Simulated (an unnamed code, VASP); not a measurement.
# Two plane-wave programs on CaGe4N

```
Ca Ge N
1.0
     5.01863    0.00000    0.00000
    -2.50931    4.34626    0.00000
     0.00000    0.00000    5.19424
Ca Ge N
1 4 1
Cartesian
  0.0000 0.0000 0.0000
  0.0000 2.8975 0.0000
  2.5093 1.4488 0.0000
  0.0000 2.8975 2.5971
  2.5093 1.4488 2.5971
  0.0000 0.0000 2.5971
```

Alike in both runs: functional PBE; k mesh 12 × 12 × 8; occupations gaussian, width 0.1 eV; no spin polarisation.

The unnamed code relaxed the structure, and its values are those at the end. VASP's run is a single point on that final structure, the one shown.

```csv
,VASP,unnamed code
version,VASP 6.6.1,unnamed code
potentials or method,"VASP PAW PBE potentials, release 64 (Ca_sv, Ge_d, N)","scalar-relativistic, plane waves, PAW"
plane-wave cutoff (eV),520,420
valence electrons in the cell,71,71
```

```tsv
	VASP	unnamed code	unnamed code less VASP
gap on the k mesh at the Fermi level (eV)	none	none	-
pressure (GPa)	0.0	0.0	+0.01
```

A gap of «none» marks a metal or a gap that the smearing closes.

Run times:

|  | unnamed code | VASP |
| --- | --- | --- |
| wall time | 224 s | not given |
| run on | 1 thread | 1 core |
| processor | Intel Xeon at 2.5 GHz (Skylake/Cascade Lake) | virtual AMD Turin |
| launch command | `dft run input.yaml --threads 1 --pin off --max-ram 2560MiB --backend cpu --events-out ev --progress --plain --runs-dir out` | `mpirun -np 1 vasp_std > vasp.out` |

Each run was timed once on a shared host, so it is rough. The unnamed code's time covers its whole relaxation, of 5 steps. The unnamed code was a development build. These times show the scale of the cost.
